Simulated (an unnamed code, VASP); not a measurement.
## Pt in VASP and in the unnamed code

```xyz
5
Lattice="2.7712 0.0000 0.0000 -1.3856 2.3999 0.0000 0.0000 0.0000 25.0507" Properties=species:S:1:pos:R:3 pbc="T T T"
Pt    2.0784    0.4000    8.0075
Pt   -0.6928    1.9999   10.2836
Pt    0.6928    1.2000   12.5254
Pt    2.0784    0.4000   14.7671
Pt   -0.6928    1.9999   17.0432
```

Alike in both runs: functional PBEsol; k mesh 17 × 17 × 1; occupations fermi-dirac, width 0.08 eV; no spin polarisation.

The unnamed code relaxed the structure, and its values are those at the end. VASP's run is a single point on that final structure, the one shown.

|  | VASP | unnamed code |
| --- | --- | --- |
| version | VASP 6.6.1 | unnamed code |
| potentials or method | VASP PAW PBE potentials, release 64 (Pt), cutoff 520 eV | all-electron LAPW, scalar-relativistic |

```tsv
	VASP	unnamed code	unnamed code less VASP
rms of the force components (eV/Å)	0.007	0.003	-0.0036
```

VASP's potentials were made for PBE, not for PBEsol. The unnamed code ran all-electron here, and VASP with PAW potentials.

Neither program's run includes spin-orbit coupling.

Run times:

|  | VASP | unnamed code |
| --- | --- | --- |
| wall time | not given | 5.7 min |
| run on | 1 core | 2 threads |
| processor | Intel Xeon 6975P-C (Granite Rapids) | Arm Neoverse V2 |
| launch command | `mpirun -np 1 vasp_std > vasp.out` | `dft run input.yaml --threads 2 --pin off --max-ram 4096MiB --backend cpu --events-out ev --progress --plain --runs-dir out` |

Each run was timed once on a shared host, so it is rough. The unnamed code's time covers its whole relaxation, of 2 steps. The unnamed code was a development build. These times show the scale of the cost.
